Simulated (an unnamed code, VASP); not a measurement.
## Two plane-wave programs on AlN

The input INCAR:

```
PREC     = Accurate       # precision mode
ENCUT    = 600            # plane-wave cutoff, eV
EDIFF    = 1E-7           # SCF threshold, eV
ISMEAR   = 0              # smearing method
SIGMA    = 0.15           # smearing width, eV
LREAL    = F              # projectors in reciprocal space
LASPH    = T              # aspherical terms in the spheres
NELM     = 120            # most SCF steps
ALGO     = Normal         # electronic algorithm
ISIF     = 3              # what is computed and relaxed
LWAVE    = F              # write WAVECAR
LCHARG   = F              # write CHGCAR
GGA      = PE             # functional
IBRION   = 2              # ionic algorithm
NSW      = 36             # ionic steps
EDIFFG   = -0.08          # ionic threshold
GGA_COMPAT= F            
NELMIN   = 4
```

Contents of KPOINTS:

```
regular mesh
0
Gamma
  5 5 5
```

The input POSCAR:

```
AlN
1.0
    1.5898563700      0.9179040000      2.4093688200
   -1.5898563700      0.9179040000      2.4093688200
    0.0000000000     -1.8358080100      2.4093688200
Al N
1 1
Direct
    0.0000000000      0.0000000000      0.0000000000
    0.5000000000      0.5000000000      0.5000000000
```

Input for the unnamed code:

```yaml
crystal:
  lattice:
    - [1.58985637, 0.917904, 2.40936882]
    - [-1.58985637, 0.917904, 2.40936882]
    - [0.0, -1.83580801, 2.40936882]
  atoms:
    - { symbol: Al, position: [0.0, 0.0, 0.0] }
    - { symbol: "N", position: [0.5, 0.5, 0.5] }
basis:
  ecutwfc: 420
kpoints:
  mp_grid: { grid: [5, 5, 5] }
hamiltonian:
  xc: pbe
scf:
  occupations: { method: gaussian, width: 0.15 }
  lower_state_search: "off"
output:
  forces: true
  stress: true
  eigenvalues: true
relax:
  adjacent_minimum: "off"
  f_tol: 0.08
  max_steps: 16
  cell: { stress_tol: 0.8 }
```

Change from the starting cell: species swapped into the CrN type (R-3m, No. 166).

Alike in both runs: task relaxation of cell and atoms; functional PBE; k mesh 5 × 5 × 5; occupations gaussian, width 0.15 eV; no spin polarisation.

```csv
,VASP,unnamed code
version,VASP 6.6.1,unnamed code
potentials or method,"VASP PAW PBE potentials, release 64 (Al, N), cutoff 600 eV","scalar-relativistic, plane waves, PAW"
valence electrons in the cell,8,8
```

|  | VASP | unnamed code | unnamed code less VASP |
| --- | --- | --- | --- |
| gap on the k mesh at the Fermi level, each at its own relaxed structure (eV) | 5.05 | 5.02 | -0.029 |
| relaxed volume (Å³/atom) | 8.40 | 8.45 | +0.045 |
| relaxed cell length with the largest relative difference (Å) | 2.875 | 2.880 | +0.0047 |

The k mesh is coarse, so the values compare programs but aren't converged. Noted on VASP's run: the volume moved by over 15 %.

Cost of the runs:

|  | unnamed code | VASP |
| --- | --- | --- |
| wall time | 3 s | not given |
| run on | 1 thread | 1 core |
| processor | Arm Neoverse V1 | Intel Xeon Platinum 8488C (Sapphire Rapids) |
| launch command | `dft run input.yaml --threads 1 --pin off --max-ram 2560MiB --backend cpu --events-out ev --progress --plain --runs-dir out` | `mpirun -np 1 vasp_std > vasp.out` |

Each run was timed once on a shared host, so it is rough. The unnamed code's time covers its whole relaxation, of 6 steps. The unnamed code was a development build. These times show the scale of the cost.
